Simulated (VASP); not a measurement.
# Au (Fm-3m) in VASP: single point with LDA

Aim: the single point of Au with LDA.

Program: VASP 6.6.1. These are calculated values, not measurements. Logs are shortened: lines on timing, memory, paths and dates and some standing lists are left out, and cuts for length are marked.

## (1) The cell of the first run

The structure is cubic, space group Fm-3m (No. 225). Conventional cell: a = 4.048 Å, b = 4.048 Å, c = 4.048 Å, α = 90.00°, β = 90.00°, γ = 90.00°. Au (site symmetry m-3m) has 12 Au at 2.86 Å within 3.8 Å.

## (2) Single point, LDA

INCAR

```
SYSTEM = Au
PREC = Accurate
ENCUT = 500
EDIFF = 1E-6
ISMEAR = 0
SIGMA = 0.1
LREAL = .False.
LASPH = .True.
NELM = 120
ALGO = Normal
ISIF = 2
LWAVE = .False.
LCHARG = .True.
GGA = CA
LELF = .True.
LVHAR = .True.
NBANDS = 12
GGA_COMPAT = .False.
```

KPOINTS

```
Automatic mesh
0
Gamma
  18 18 18
  0 0 0
```

POSCAR

```
Au
1.0
    0.0000000000      2.0241286531      2.0241286531
    2.0241286531      0.0000000000      2.0241286531
    2.0241286531      2.0241286531      0.0000000000
Au
1
Direct
    0.0000000000      0.0000000000      0.0000000000
```

Potentials or basis: VASP PAW LDA potentials, release 64 (Au).

Launch:

```
$ cat potpaw_LDA.64/Au/POTCAR > POTCAR
$ mpirun -np 1 vasp_std > vasp.out
```

OUTCAR:

```text
SYSTEM = Au
   PREC = Accurate
   ENCUT = 500
   EDIFF = 1E-6
   ISMEAR = 0
   LREAL = .False.
   LASPH = .True.
   NELM = 120
   ISIF = 2
   GGA = CA

 ion  position               nearest neighbor table
   1  0.000  0.000  0.000-

  LATTYP: Found a face centered cubic cell.
 ALAT       =     4.0482573062

  Lattice vectors:

 A1 = (   0.0000000000,   2.0241286531,   2.0241286531)
 A2 = (   2.0241286531,   0.0000000000,   2.0241286531)
 A3 = (   2.0241286531,   2.0241286531,   0.0000000000)

Analysis of symmetry for initial positions (statically):
=====================================================================
 Subroutine PRICEL returns:
 Original cell was already a primitive cell.

 Routine SETGRP: Setting up the symmetry group for a
 face centered cubic supercell.

 Subroutine GETGRP returns: Found 48 space group operations
 (whereof 48 operations were pure point group operations)
 out of a pool of 48 trial point group operations.

The static configuration has the point symmetry O_h .

Analysis of symmetry for dynamics (positions and initial velocities):
=====================================================================
 Subroutine PRICEL returns:
 Original cell was already a primitive cell.

 Routine SETGRP: Setting up the symmetry group for a
 face centered cubic supercell.

 Subroutine GETGRP returns: Found 48 space group operations
 (whereof 48 operations were pure point group operations)
 out of a pool of 48 trial point group operations.

The dynamic configuration has the point symmetry O_h .

 Subroutine INISYM returns: Found 48 space group operations
 (whereof 48 operations are pure point group operations),
 and found     1 'primitive' translations

----------------------------------------------------------------------------------------

                                     Primitive cell

  volume of cell :      16.5861

  direct lattice vectors                    reciprocal lattice vectors
     0.000000000  2.024128653  2.024128653    -0.247019872  0.247019872  0.247019872
     2.024128653  0.000000000  2.024128653     0.247019872 -0.247019872  0.247019872
     2.024128653  2.024128653  0.000000000     0.247019872  0.247019872 -0.247019872

  length of vectors
     2.862550193  2.862550193  2.862550193     0.427850968  0.427850968  0.427850968

  position of ions in fractional coordinates (direct lattice)
     0.000000000  0.000000000  0.000000000

  ion indices of the primitive-cell ions
   primitive index   ion index
                 1           1

----------------------------------------------------------------------------------------

 KPOINTS: Automatic mesh

Automatic generation of k-mesh.
 Grid dimensions read from file:
 generate k-points for:   18   18   18

 Generating k-lattice:

  Cartesian coordinates                     Fractional coordinates (reciprocal lattice)
    -0.013723326  0.013723326  0.013723326     0.055555556  0.000000000  0.000000000
     0.013723326 -0.013723326  0.013723326     0.000000000  0.055555556  0.000000000
     0.013723326  0.013723326 -0.013723326     0.000000000  0.000000000  0.055555556

  Length of vectors
     0.023769498  0.023769498  0.023769498

  Shift w.r.t. Gamma in fractional coordinates (k-lattice)
     0.000000000  0.000000000  0.000000000

 Subroutine IBZKPT returns following result:
 ===========================================

 Found    195 irreducible k-points:

 Following reciprocal coordinates:
            Coordinates               Weight
  0.000000  0.000000  0.000000      1.000000
  0.055556  0.000000  0.000000      8.000000
  0.111111  0.000000  0.000000      8.000000
  0.166667  0.000000  0.000000      8.000000
  0.222222  0.000000  0.000000      8.000000
  0.277778  0.000000  0.000000      8.000000
[... 16 lines left out ...]
 -0.277778  0.055556  0.000000     24.000000
 -0.222222  0.055556  0.000000     24.000000
 [... further k-points ...]
   k-points           NKPTS =    195   k-points in BZ     NKDIM =    195   number of bands    NBANDS=     12
   number of dos      NEDOS =    301   number of ions     NIONS =      1
   total plane-waves  NPLWV =  13824
   dimension x,y,z NGX =    24 NGY =   24 NGZ =   24
   dimension x,y,z NGXF=    48 NGYF=   48 NGZF=   48
   ions per type =               1
   NGX,Y,Z   is equivalent  to a cutoff of  13.94, 13.94, 13.94 a.u.
   NGXF,Y,Z  is equivalent  to a cutoff of  27.88, 27.88, 27.88 a.u.
 SYSTEM =  Au
   PREC   = accura    normal or accurate (medium, high low for compatibility)
   ISTART =      0    job   : 0-new  1-cont  2-samecut
   ICHARG =      2    charge: 1-file 2-atom 10-const
   ISPIN  =      1    spin polarized calculation?
   LNONCOLLINEAR =      F non collinear calculations
   LSORBIT =      F    spin-orbit coupling
   LASPH  =      T    aspherical Exc in radial PAW
   ENCUT  =  500.0 eV  36.75 Ry    6.06 a.u.   5.22  5.22  5.22*2*pi/ulx,y,z
   NELM   =    120;   NELMIN=  2; NELMDL= -5     # of ELM steps
   EDIFF  = 0.1E-05   stopping-criterion for ELM
   LREAL  =      F    real-space projection
   EDIFFG = 0.1E-04   stopping-criterion for IOM
   NSW    =      0    number of steps for IOM
   IBRION =     -1    ionic relax: 0-MD 1-quasi-New 2-CG
   NFREE  =      0    steps in history (QN), initial steepest desc. (CG)
   ISIF   =      2    stress and relaxation
   ISYM   =      2    0-nonsym 1-usesym 2-fastsym
   POTIM  = 0.5000    time-step for ionic-motion
   TEBEG  =    0.0;   TEEND  =   0.0 temperature during run
   PSTRESS=    0.0 pullay stress
   NELECT =      11.0000    total number of electrons
   NUPDOWN=      -1.0000    fix difference up-down
   EMIN   =  10.00;   EMAX   =-10.00  energy-range for DOS
   EFERMI =   0.00;   METHOD = LEGACY
   ISMEAR =     0;   SIGMA  =   0.10  broadening in eV -4-tet -1-fermi 0-gaus
   EFERMI_NEDOS =   21; number of points for ismear=-14 and -15
   IALGO  =     38    algorithm
   IMIX   =      4    mixing-type and parameters
     AMIX     =   0.40;   BMIX     =  1.00
     AMIX_MAG =   1.60;   BMIX_MAG =  1.00
  volume/ion in A,a.u.               =      16.59       111.93
  Fermi-wavevector in a.u.,A,eV,Ry     =   1.427658  2.697883 27.731507  2.038208
  Thomas-Fermi vector in A             =   2.547804
   LORBIT       =      0    0 simple, 1 ext, 2 COOP (PROOUT), +10 PAW based schemes
   GGA     = CA    functional components
   LHFCALC =     F    Hartree Fock is set to
   AEXX    =    0.0000 exact exchange contribution
   IVDW    =     0    specifies the selected vdW correction
   LEPSILON=     F    determine dielectric tensor
   LRPA    =     F    only Hartree local field effects (RPA)
 non-spin polarized calculation
 Gauss-broadening in eV      SIGMA  =   0.10
  energy-cutoff  :      500.00
  volume of cell :       16.59
 maximum number of plane-waves:       444
 NGX is ok and might be reduce to    24

 number of electron      10.9999999 magnetization

 Free energy of the ion-electron system (eV)
  ---------------------------------------------------
  ext. energy  EPLUGINS =         0.00000000
  ---------------------------------------------------
  free energy    TOTEN  =        -4.44609336 eV

  energy without entropy =       -4.44463420  energy(sigma->0) =       -4.44536378

 E-fermi :   9.7305     XC(G=0): -13.1402

 val. band max:        9.7205460058   @ k =   0.5000   0.1667   0.0556
 cond. band min:       9.7443293053   @ k =   0.5000   0.2778   0.1111
 fundamental gap:      0.0237832995
 Fermi energy:         9.7304580128

 k-point     1 :       0.0000    0.0000    0.0000
  band No.  band energies     occupation
      1      -0.4541      2.00000
      2       4.8926      2.00000
      3       4.8926      2.00000
      4       4.8926      2.00000
      5       6.5064      2.00000
      6       6.5064      2.00000
      7      24.1955      0.00000
      8      28.3067      0.00000
      9      28.3067      0.00000
     10      28.3067      0.00000
     11      33.4239      0.00000
     12      38.3107      0.00000

 k-point     2 :       0.0556    0.0000    0.0000
  band No.  band energies     occupation
      1      -0.3433      2.00000
      2       4.8545      2.00000
      3       4.9319      2.00000
      4       4.9319      2.00000
      5       6.4878      2.00000
      6       6.4878      2.00000
      7      24.3346      0.00000
      8      27.6089      0.00000
      9      28.4458      0.00000
     10      28.4458      0.00000
     11      34.0467      0.00000
     12      36.8690      0.00000

 k-point     3 :       0.1111    0.0000    0.0000
  band No.  band energies     occupation
      1      -0.0201      2.00000
      2       4.7579      2.00000
      3       5.0347      2.00000
      4       5.0347      2.00000
      5       6.4496      2.00000
      6       6.4496      2.00000
      7      24.6689      0.00000
      8      26.1421      0.00000
      9      28.8416      0.00000
     10      28.8416      0.00000
     11      33.8558      0.00000
     12      36.2054      0.00000
[... 286 lines left out ...]
 k-point    23 :      -0.2778    0.0556    0.0000
  band No.  band energies     occupation
      1       1.8862      2.00000
      2       4.9222      2.00000
      3       5.1600      2.00000
      4       5.1783      2.00000
      5       6.6961      2.00000
      6       7.2568      2.00000
      7      19.2944      0.00000
      8      24.9813      0.00000
      9      27.8876      0.00000
     10      30.5539      0.00000
     11      31.4860      0.00000
     12      33.0515      0.00000

 k-point    24 :      -0.2222    0.0556    0.0000
  band No.  band energies     occupation
      1       1.3839      2.00000
      2       4.6039      2.00000
      3       5.2144      2.00000
      4       5.2550      2.00000
      5       6.3988      2.00000
      6       6.9089      2.00000
      7      21.4864      0.00000
      8      25.3894      0.00000
      9      28.4968      0.00000
     10      30.6906      0.00000
     11      31.4117      0.00000
     12      32.8206      0.00000

 [... further k-points ...]

------------------------ aborting loop because EDIFF is reached ----------------------------------------

  FORCE on cell =-STRESS in cart. coord.  units (eV):
  Direction    XX          YY          ZZ          XY          YZ          ZX
  --------------------------------------------------------------------------------------
  -------------------------------------------------------------------------------------
  Total        0.0551742      0.0551742      0.0551742      0.0000000      0.0000000      0.0000000
  in kB        5.3296963      5.3296963      5.3296963      0.0000000      0.0000000      0.0000000
  external PRESSURE =       5.3296963 kB  Pullay stress =       0.0000000 kB

 VOLUME and BASIS-vectors are now :
 -----------------------------------------------------------------------------
  energy-cutoff  :      500.00
  volume of cell :       16.59
      direct lattice vectors                 reciprocal lattice vectors
     0.000000000  2.024128653  2.024128653    -0.247019872  0.247019872  0.247019872
     2.024128653  0.000000000  2.024128653     0.247019872 -0.247019872  0.247019872
     2.024128653  2.024128653  0.000000000     0.247019872  0.247019872 -0.247019872

 POSITION                                       TOTAL-FORCE (eV/Angst)
 -----------------------------------------------------------------------------------
      0.00000      0.00000      0.00000         0.000000     -0.000000     -0.000000
 -----------------------------------------------------------------------------------
    total drift:                               -0.000000      0.000000     -0.000000

  FREE ENERGIE OF THE ION-ELECTRON SYSTEM (eV)
  ---------------------------------------------------
  free  energy   TOTEN  =        -4.4460933636 eV

  energy  without entropy=       -4.4446341995  energy(sigma->0) =       -4.44536378
```

Run time: 18 s. Hardware: 1 thread of Intel Xeon 8481C, shared host; peak memory 0.16 GiB.

Results:

```
Free energy            : -4.4461 eV
Pressure               : 0.5 GPa
Band gap on the k mesh : zero (an odd number of electrons rules out a gap without spin polarisation)
```

Levels at points of the mesh, in eV from the Fermi level:
| k point | band 3 | band 4 | band 5 | band 6 | band 7 | band 8 | band 9 | band 10 |
| --- | --- | --- | --- | --- | --- | --- | --- | --- |
| (0.00, 0.00, 0.00) | -4.84 | -4.84 | -3.22 | -3.22 | 14.47 | 18.58 | 18.58 | 18.58 |
| (0.50, 0.00, 0.00) | -4.87 | -1.96 | -1.96 | -1.11 | 3.22 | 13.93 | 17.24 | 17.24 |
| (0.50, 0.50, 0.00) | -2.00 | -1.62 | -1.62 | 0.91 | 5.99 | 10.02 | 10.02 | 17.57 |

Caveat: spin-orbit coupling is left out, which moves the levels of the heavy elements.

The gap in the log of VASP goes by the Fermi energy; the results here count the filled bands.